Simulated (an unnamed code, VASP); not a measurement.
**One calculation of In3BiP2, two programs**

```
P Bi In
1.0
     4.31487    0.00000    0.00000
    -2.15743    3.73678    0.00000
     0.00000    0.00000   10.70367
P Bi In
2 1 3
Cartesian
  0.0000 0.0000 0.1572
  0.0000 2.4912 3.4478
  2.1574 1.2456 7.0717
  0.0000 2.4912 0.8935
  2.1574 1.2456 4.1675
  0.0000 0.0000 8.3456
```

Alike in both runs: task single point; functional PBE; k mesh 6 × 6 × 2; occupations fermi-dirac, width 0.02 eV; no spin polarisation.

```csv
,VASP,unnamed code
version,VASP 6.6.1,unnamed code
potentials or method,"VASP PAW PBE potentials, release 64 (P, Bi_d, In_d)","plane waves, PAW"
plane-wave cutoff (eV),520,420
valence electrons in the cell,64,64
```

```tsv
	VASP	unnamed code	unnamed code less VASP
pressure (GPa)	3.3	3.3	+0.04
traceless stress, the component that is largest in VASP (GPa)	0.09	0.10	+0.008
rms of the force components (eV/Å)	0.057	0.057	+0.0001
```

Atom by atom the forces differ by 0.002 eV/Å (rms over components).

Spin-orbit coupling is off throughout.

Time and hardware:

|  | VASP | unnamed code |
| --- | --- | --- |
| wall time | not given | 5.2 s |
| run on | 1 core | 2 threads |
| processor | Intel Xeon 6975P-C (Granite Rapids) | Arm Neoverse V1 |
| launch command | `mpirun -np 1 vasp_std > vasp.out` | `dft run input.yaml --threads 2 --pin off --max-ram 3686MiB --backend cpu --events-out ev --progress --plain --runs-dir out` |

Each time is that of a single run on a host shared with other jobs, which can slow it. A run may also have computed things that aren't shown. The unnamed code was a development build.
